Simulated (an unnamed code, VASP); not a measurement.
**As in VASP and in the unnamed code**

File INCAR:

```
SYSTEM = As
PREC = Accurate
ENCUT = 520
EDIFF = 1E-6
ISMEAR = -1
SIGMA = 0.1
LREAL = .False.
LASPH = .True.
NELM = 60
ALGO = Normal
ISIF = 2
LWAVE = .False.
LCHARG = .True.
GGA = PE
LELF = .True.
LVHAR = .True.
NBANDS = 14
```

File KPOINTS:

```
Automatic mesh
0
Gamma
  10 10 15
  0 0 0
```

Contents of POSCAR:

```
As
1.0
    4.7854783216      0.0000000000      0.0000000000
   -2.3927391608      4.1443457958      0.0000000000
    0.0000000000      0.0000000000      2.7895128957
As
3
Direct
    1.0000000000      1.0000000000      0.0000000000
    0.3333333333      0.6666666667      0.5000000000
    0.6666666667      0.3333333333      0.5000000000
```

Input for the unnamed code:

```yaml
crystal:
  lattice:
    - [4.7854783216, 0.0, 0.0]
    - [-2.3927391608, 4.1443457958, 0.0]
    - [0.0, 0.0, 2.7895128957]
  atoms:
    - { symbol: As, position: [1.0, 1.0, 0.0] }
    - { symbol: As, position: [0.3333333333, 0.6666666667, 0.5] }
    - { symbol: As, position: [0.6666666667, 0.3333333333, 0.5] }
hamiltonian:
  xc: pbe
  pseudopotentials:
    kind: paw
    paw:
      As: "pseudopotentials/As.paw"
basis:
  ecutwfc: 420
  fft_grid_basis: typed
kpoints:
  mp_grid: { grid: [10, 10, 15], shift: [0, 0, 0] }
magnetization:
  spin_polarized: false
scf:
  occupations: { method: fermi_dirac, width: 0.1 }
output:
  stress: true
```

Alike in both runs: task single point; functional PBE; k mesh 10 × 10 × 15; occupations fermi-dirac, width 0.1 eV; no spin polarisation.

|  | VASP | unnamed code |
| --- | --- | --- |
| version | VASP 6.6.1 | unnamed code |
| potentials or method | VASP PAW PBE potentials, release 64 (As) | plane waves (420 eV) with PAW, scalar-relativistic |
| plane-wave cutoff (eV) | 520 | 420 |
| valence electrons in the cell | 15 | 45 |

```tsv
	VASP	unnamed code	unnamed code less VASP
pressure (GPa)	3.9	3.8	-0.12
traceless stress, the component that is largest in VASP (GPa)	-0.55	-0.56	-0.015
```

The functional is the same, so the differences come from potentials, cutoffs and numerics. VASP's potentials hold 15 valence electrons a cell and the unnamed code's 45, so a difference there can come from the potentials and not from the codes.
